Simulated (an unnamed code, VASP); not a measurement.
GaP in VASP and in the unnamed code

INCAR

```
ALGO = Normal
EDIFF = 1E-7
ENCUT = 520
GGA = PE
ISIF = 2
ISMEAR = 0
LASPH = T
LCHARG = T
LELF = T
LREAL = F
LVHAR = T
LWAVE = F
NBANDS = 26
NELM = 80
PREC = Accurate
SIGMA = 0.05
```

File KPOINTS:

```
k-points
0
Gamma
  9 9 9
```

The input POSCAR:

```
GaP
1.0
    2.0887413136      1.2059353597      6.4308101003
   -2.0887413136      1.2059353597      6.4308101003
    0.0000000000     -2.4118707194      6.4308101003
Ga P
2 2
Direct
    0.4353720000      0.4353720000      0.4353720000
    0.5646280000      0.5646280000      0.5646280000
    0.0573890000      0.0573890000      0.0573890000
    0.9426110000      0.9426110000      0.9426110000
```

Input for the unnamed code:

```yaml
crystal:
  lattice:
    - [2.0887413136, 1.2059353597, 6.4308101003]
    - [-2.0887413136, 1.2059353597, 6.4308101003]
    - [0.0, -2.4118707194, 6.4308101003]
  atoms:
    - { symbol: Ga, position: [0.435372, 0.435372, 0.435372] }
    - { symbol: Ga, position: [0.564628, 0.564628, 0.564628] }
    - { symbol: P, position: [0.057389, 0.057389, 0.057389] }
    - { symbol: P, position: [0.942611, 0.942611, 0.942611] }
basis:
  ecutwfc: 420
kpoints:
  mp_grid: { grid: [9, 9, 9] }
hamiltonian:
  xc: pbe
scf:
  occupations: { method: gaussian, width: 0.05 }
output:
  forces: true
  stress: true
  eigenvalues: true
```

Change from the starting cell: strain +0.0750 x Voigt [1, 1, 0, 0, 0, 0], atoms carried along.

Alike in both runs: task single point; functional PBE; k mesh 9 × 9 × 9; occupations gaussian, width 0.05 eV; no spin polarisation.

```csv
,VASP,unnamed code
version,VASP 6.6.1,unnamed code
potentials or method,"VASP PAW PBE potentials, release 64 (Ga_d, P)","scalar-relativistic, plane waves, PAW"
plane-wave cutoff (eV),520,420
valence electrons in the cell,36,36
```

VASP gave:

- gap on the k mesh at the Fermi level (eV): 0.20
- least direct gap on the mesh (eV): 0.26
- pressure (GPa): -6.3
- traceless stress, the component that is largest in VASP (GPa): 5.18
- rms of the force components (eV/Å): 0.204

**Question.** Which values does the unnamed code return?

**Answer.** gap on the k mesh at the Fermi level (eV): 0.21; least direct gap on the mesh (eV): 0.26; pressure (GPa): -6.3; traceless stress, the component that is largest in VASP (GPa): 5.26; rms of the force components (eV/Å): 0.217.

Atom by atom the forces differ by 0.018 eV/Å (rms over components). With one functional, cell and mesh, what is left measures potentials, basis and numerics.
